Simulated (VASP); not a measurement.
# NaH (Fm-3m) in VASP: relaxation of cell and atoms with r2SCAN

Aim: the relaxation of cell and atoms of NaH with r2SCAN.

Program: VASP 6.6.1. These are calculated values, not measurements. Logs are shortened: lines on timing, memory, paths and dates and some standing lists are left out, and cuts for length are marked.

### 1 The cell of the first run

Symmetry: Fm-3m, No. 225, cubic system. The conventional cell has a = 4.832 Å, b = 4.832 Å, c = 4.832 Å, α = 90.00°, β = 90.00°, γ = 90.00°. Within 3.2 Å of Na (site symmetry m-3m) lie 6 H at 2.42 Å. H (site symmetry m-3m) has 6 Na at 2.42 Å within 3.2 Å.

### 2 Relaxation of cell and atoms, r2SCAN

Input file POSCAR:

```
NaH
1.0
    0.0000000000      2.4160403182      2.4160403182
    2.4160403182      0.0000000000      2.4160403182
    2.4160403182      2.4160403182      0.0000000000
Na H
1 1
Direct
    0.0000000000      0.0000000000      0.0000000000
    0.5000000000      0.5000000000      0.5000000000
```

Input file INCAR.step1:

```
SYSTEM = NaH
PREC     = Accurate       ! precision mode
ENCUT    = 1250           ! plane-wave cutoff, eV
ISMEAR   = -1             ! smearing method
SIGMA    = 0.02           ! smearing width, eV
LREAL    = .FALSE.        ! projectors in reciprocal space
LASPH    = .TRUE.         ! aspherical terms in the spheres
NELM     = 120            ! most SCF steps
GGA      = PE             ! functional
ALGO     = Normal         ! electronic algorithm
EDIFF    = 1E-5           ! SCF threshold, eV
LWAVE    = .TRUE.         ! write WAVECAR
LCHARG   = .FALSE.        ! write CHGCAR
GGA_COMPAT= .FALSE.      
IBRION   = 2              ! ionic algorithm
ISIF     = 3              ! what is computed and relaxed
EDIFFG   = -0.005         ! ionic threshold
NELMIN   = 4            
NSW      = 100            ! ionic steps
```

Input file INCAR.step2:

```
SYSTEM = NaH
PREC     = Accurate       ! precision mode
ENCUT    = 1250           ! plane-wave cutoff, eV
EDIFF    = 1E-7           ! SCF threshold, eV
ISMEAR   = -1             ! smearing method
SIGMA    = 0.02           ! smearing width, eV
LREAL    = .FALSE.        ! projectors in reciprocal space
LASPH    = .TRUE.         ! aspherical terms in the spheres
NELM     = 120            ! most SCF steps
ALGO     = Normal         ! electronic algorithm
ISIF     = 3              ! what is computed and relaxed
LWAVE    = .FALSE.        ! write WAVECAR
LCHARG   = .FALSE.        ! write CHGCAR
METAGGA  = R2SCAN         ! meta-GGA
LMIXTAU  = .TRUE.       
IBRION   = 2              ! ionic algorithm
NSW      = 80             ! ionic steps
EDIFFG   = -0.005         ! ionic threshold
ISTART   = 1            
GGA_COMPAT= .FALSE.      
NELMIN   = 4
```

Input file KPOINTS:

```
Automatic mesh
0
G
  8 8 8
  0 0 0
```

Potentials or basis: VASP PAW PBE potentials, release 64 (Na_sv, H).

Started as:

```
$ cat potpaw_PBE.64/Na_sv/POTCAR potpaw_PBE.64/H/POTCAR > POTCAR
$ cp INCAR.step1 INCAR
$ mpirun -np 1 vasp_std > vasp.out
$ cp INCAR.step2 INCAR
$ mpirun -np 1 vasp_std > vasp.out
```

OUTCAR:

```text
SYSTEM = NaH
   PREC = Accurate
   ENCUT = 1250
   EDIFF = 1E-7
   ISMEAR = -1
   LREAL = .FALSE.
   LASPH = .TRUE.
   NELM = 120
   ISIF = 3
   METAGGA = R2SCAN
   IBRION = 2
   NSW = 80
   EDIFFG = -0.005
   ISTART = 1
   NELMIN = 4

 ion  position               nearest neighbor table
   1  0.000  0.000  0.000-
   2  0.500  0.500  0.500-

  LATTYP: Found a face centered cubic cell.
 ALAT       =     4.8320806364

  Lattice vectors:

 A1 = (   0.0000000000,   2.4160403182,   2.4160403182)
 A2 = (   2.4160403182,   0.0000000000,   2.4160403182)
 A3 = (   2.4160403182,   2.4160403182,   0.0000000000)

Analysis of symmetry for initial positions (statically):
=====================================================================
 Subroutine PRICEL returns:
 Original cell was already a primitive cell.

 Routine SETGRP: Setting up the symmetry group for a
 face centered cubic supercell.

 Subroutine GETGRP returns: Found 48 space group operations
 (whereof 48 operations were pure point group operations)
 out of a pool of 48 trial point group operations.

The static configuration has the point symmetry O_h .

Analysis of symmetry for dynamics (positions and initial velocities):
=====================================================================
 Subroutine PRICEL returns:
 Original cell was already a primitive cell.

 Routine SETGRP: Setting up the symmetry group for a
 face centered cubic supercell.

 Subroutine GETGRP returns: Found 48 space group operations
 (whereof 48 operations were pure point group operations)
 out of a pool of 48 trial point group operations.

The dynamic configuration has the point symmetry O_h .

 Subroutine INISYM returns: Found 48 space group operations
 (whereof 48 operations are pure point group operations),
 and found     1 'primitive' translations

----------------------------------------------------------------------------------------

                                     Primitive cell

  volume of cell :      28.2061

  direct lattice vectors                    reciprocal lattice vectors
     0.000000000  2.416040318  2.416040318    -0.206950189  0.206950189  0.206950189
     2.416040318  0.000000000  2.416040318     0.206950189 -0.206950189  0.206950189
     2.416040318  2.416040318  0.000000000     0.206950189  0.206950189 -0.206950189

  length of vectors
     3.416796985  3.416796985  3.416796985     0.358448242  0.358448242  0.358448242

  position of ions in fractional coordinates (direct lattice)
     0.000000000  0.000000000  0.000000000
     0.500000000  0.500000000  0.500000000

  ion indices of the primitive-cell ions
   primitive index   ion index
                 1           1
                 2           2

----------------------------------------------------------------------------------------

 KPOINTS: Automatic mesh

Automatic generation of k-mesh.
 Grid dimensions read from file:
 generate k-points for:    8    8    8

 Generating k-lattice:

  Cartesian coordinates                     Fractional coordinates (reciprocal lattice)
    -0.025868774  0.025868774  0.025868774     0.125000000  0.000000000  0.000000000
     0.025868774 -0.025868774  0.025868774     0.000000000  0.125000000  0.000000000
     0.025868774  0.025868774 -0.025868774     0.000000000  0.000000000  0.125000000

  Length of vectors
     0.044806030  0.044806030  0.044806030

  Shift w.r.t. Gamma in fractional coordinates (k-lattice)
     0.000000000  0.000000000  0.000000000

 Subroutine IBZKPT returns following result:
 ===========================================

 Found     29 irreducible k-points:

 Following reciprocal coordinates:
            Coordinates               Weight
  0.000000  0.000000  0.000000      1.000000
  0.125000  0.000000  0.000000      8.000000
  0.250000  0.000000  0.000000      8.000000
  0.375000  0.000000  0.000000      8.000000
  0.500000  0.000000  0.000000      4.000000
  0.125000  0.125000  0.000000      6.000000
[... 16 lines left out ...]
  0.500000  0.250000  0.125000     48.000000
 -0.375000  0.250000  0.125000     24.000000
 [... further k-points ...]
   k-points           NKPTS =     29   k-points in BZ     NKDIM =     29   number of bands    NBANDS=      9
   number of dos      NEDOS =    301   number of ions     NIONS =      2
   total plane-waves  NPLWV =  64000
   dimension x,y,z NGX =    40 NGY =   40 NGZ =   40
   dimension x,y,z NGXF=    80 NGYF=   80 NGZF=   80
   ions per type =               1   1
   NGX,Y,Z   is equivalent  to a cutoff of  19.46, 19.46, 19.46 a.u.
   NGXF,Y,Z  is equivalent  to a cutoff of  38.92, 38.92, 38.92 a.u.
 SYSTEM =  NaH
   PREC   = accura    normal or accurate (medium, high low for compatibility)
   ISTART =      1    job   : 0-new  1-cont  2-samecut
   ICHARG =      0    charge: 1-file 2-atom 10-const
   ISPIN  =      1    spin polarized calculation?
   LNONCOLLINEAR =      F non collinear calculations
   LSORBIT =      F    spin-orbit coupling
   LASPH  =      T    aspherical Exc in radial PAW
   ENCUT  = 1250.0 eV  91.87 Ry    9.59 a.u.   9.85  9.85  9.85*2*pi/ulx,y,z
   NELM   =    120;   NELMIN=  4; NELMDL=  0     # of ELM steps
   EDIFF  = 0.1E-06   stopping-criterion for ELM
   LREAL  =      F    real-space projection
   EDIFFG = -.5E-02   stopping-criterion for IOM
   NSW    =     80    number of steps for IOM
   IBRION =      2    ionic relax: 0-MD 1-quasi-New 2-CG
   NFREE  =      1    steps in history (QN), initial steepest desc. (CG)
   ISIF   =      3    stress and relaxation
   ISYM   =      2    0-nonsym 1-usesym 2-fastsym
   POTIM  = 0.5000    time-step for ionic-motion
   TEBEG  =    0.0;   TEEND  =   0.0 temperature during run
   PSTRESS=    0.0 pullay stress
   NELECT =      10.0000    total number of electrons
   NUPDOWN=      -1.0000    fix difference up-down
   EMIN   =  10.00;   EMAX   =-10.00  energy-range for DOS
   EFERMI =   0.00;   METHOD = LEGACY
   ISMEAR =    -1;   SIGMA  =   0.02  broadening in eV -4-tet -1-fermi 0-gaus
   EFERMI_NEDOS =   21; number of points for ismear=-14 and -15
   IALGO  =     38    algorithm
   IMIX   =      4    mixing-type and parameters
     AMIX     =   0.40;   BMIX     =  1.00
     AMIX_MAG =   1.60;   BMIX_MAG =  1.00
  volume/ion in A,a.u.               =      14.10        95.17
  Fermi-wavevector in a.u.,A,eV,Ry     =   1.158672  2.189573 18.266116  1.342522
  Thomas-Fermi vector in A             =   2.295272
   LORBIT       =      0    0 simple, 1 ext, 2 COOP (PROOUT), +10 PAW based schemes
   METAGGA = R2SCAN    functional components
   LHFCALC =     F    Hartree Fock is set to
   AEXX    =    0.0000 exact exchange contribution
   IVDW    =     0    specifies the selected vdW correction
   LEPSILON=     F    determine dielectric tensor
   LRPA    =     F    only Hartree local field effects (RPA)
 conjugate gradient relaxation of ions
 non-spin polarized calculation
  energy-cutoff  :     1250.00
  volume of cell :       28.21
 maximum number of plane-waves:      2874
   NGX = 19   NGY = 19   NGZ = 19

--------------------------------------- Ionic step        1  -------------------------------------------

 number of electron      10.0000003 magnetization

 Free energy of the ion-electron system (eV)
  ---------------------------------------------------
  ext. energy  EPLUGINS =         0.00000000
  ---------------------------------------------------
  free energy    TOTEN  =        -7.58609816 eV

  energy without entropy =       -7.58609816  energy(sigma->0) =       -7.58609816

------------------------ aborting loop because EDIFF is reached ----------------------------------------

  FORCE on cell =-STRESS in cart. coord.  units (eV):
  Direction    XX          YY          ZZ          XY          YZ          ZX
  --------------------------------------------------------------------------------------
  -------------------------------------------------------------------------------------
  Total       -0.1045598     -0.1045598     -0.1045598      0.0000000     -0.0000000     -0.0000000
  in kB       -5.9392645     -5.9392645     -5.9392645      0.0000000     -0.0000000     -0.0000000
  external PRESSURE =      -5.9392645 kB  Pullay stress =       0.0000000 kB
[... 57 lines left out ...]
  energy  without entropy=       -7.5867723001  energy(sigma->0) =       -7.58677230

--------------------------------------- Ionic step        3  -------------------------------------------

 number of electron      10.0000002 magnetization

 Free energy of the ion-electron system (eV)
  ---------------------------------------------------
  ext. energy  EPLUGINS =         0.00000000
  ---------------------------------------------------
  free energy    TOTEN  =        -7.58738557 eV

  energy without entropy =       -7.58738557  energy(sigma->0) =       -7.58738557

 E-fermi :  -0.4681     XC(G=0):  -8.0186

 val. band max:       -1.0112324787   @ k =  -0.2500   0.5000   0.2500
 cond. band min:       3.3917909311   @ k =   0.5000   0.0000   0.0000
 fundamental gap:      4.4030234099
 Fermi energy:        -0.4681499251

 k-point     1 :       0.0000    0.0000    0.0000
  band No.  band energies     occupation
      1     -53.4737      2.00000
      2     -23.8552      2.00000
      3     -23.8552      2.00000
      4     -23.8552      2.00000
      5      -4.6556      2.00000
      6      10.6208      0.00000
      7      15.7836      0.00000
      8      15.7836      0.00000
      9      15.7836      0.00000
[... 265 lines left out ...]
 k-point    24 :      -0.3750    0.2500    0.1250
  band No.  band energies     occupation
      1     -53.4659      2.00000
      2     -23.9364      2.00000
      3     -23.8900      2.00000
      4     -23.8741      2.00000
      5      -1.4958      2.00000
      6       4.1958      0.00000
      7       7.5567      0.00000
      8      10.9718      0.00000
      9      15.1867      0.00000

 [... further k-points ...]

------------------------ aborting loop because EDIFF is reached ----------------------------------------

  FORCE on cell =-STRESS in cart. coord.  units (eV):
  Direction    XX          YY          ZZ          XY          YZ          ZX
  --------------------------------------------------------------------------------------
  -------------------------------------------------------------------------------------
  Total       -0.0066488     -0.0066488     -0.0066488      0.0000000     -0.0000000      0.0000000
  in kB       -0.3864636     -0.3864636     -0.3864636      0.0000000     -0.0000000      0.0000000
  external PRESSURE =      -0.3864636 kB  Pullay stress =       0.0000000 kB
[... 17 lines left out ...]
  FREE ENERGIE OF THE ION-ELECTRON SYSTEM (eV)
  ---------------------------------------------------
  free  energy   TOTEN  =        -7.5873855726 eV

  energy  without entropy=       -7.5873855726  energy(sigma->0) =       -7.58738557

 reached required accuracy - stopping structural energy minimisation
```

Wall time 4.5 min (1 thread of Intel Xeon 6975P-C (Granite Rapids), shared host); peak memory 0.26 GiB.

Results:

```
Free energy                           : -7.5874 eV
Relaxed volume                        : 13.78 Å³/atom
Relaxed cell                          : a = 3.391 Å, b = 3.391 Å, c = 3.391 Å, α = 60.00°, β = 60.00°, γ = 60.00°
Space group after relaxing (to 0.1 Å) : Fm-3m (No. 225)
Energy gained by relaxing             : 0.6 meV/atom
Ionic steps                           : 3
Pressure after relaxing               : 0.0 GPa
Band gap on the k mesh                : 4.40 eV (least direct gap 5.27 eV)
```

The path:
```tsv
step	energy change (eV)	largest force (eV/Å)	pressure (GPa)	volume (Å³)
1	0.0000	0.0000	-0.59	28.21
2	-0.0007	0.0000	-0.42	27.99
3	-0.0013	0.0000	-0.04	27.56
```

Final structure:
```xyz
2
Lattice="0.0000 2.3976 2.3976 2.3976 0.0000 2.3976 2.3976 2.3976 0.0000" Properties=species:S:1:pos:R:3 pbc="T T T"
Na    0.0000    0.0000    0.0000
H     2.3976    2.3976    2.3976
```

Caveat: the PAW data sets were made with another functional, which shifts forces and pressure a little. r2SCAN opens gaps a little over a GGA but as a rule still falls short of measured ones.
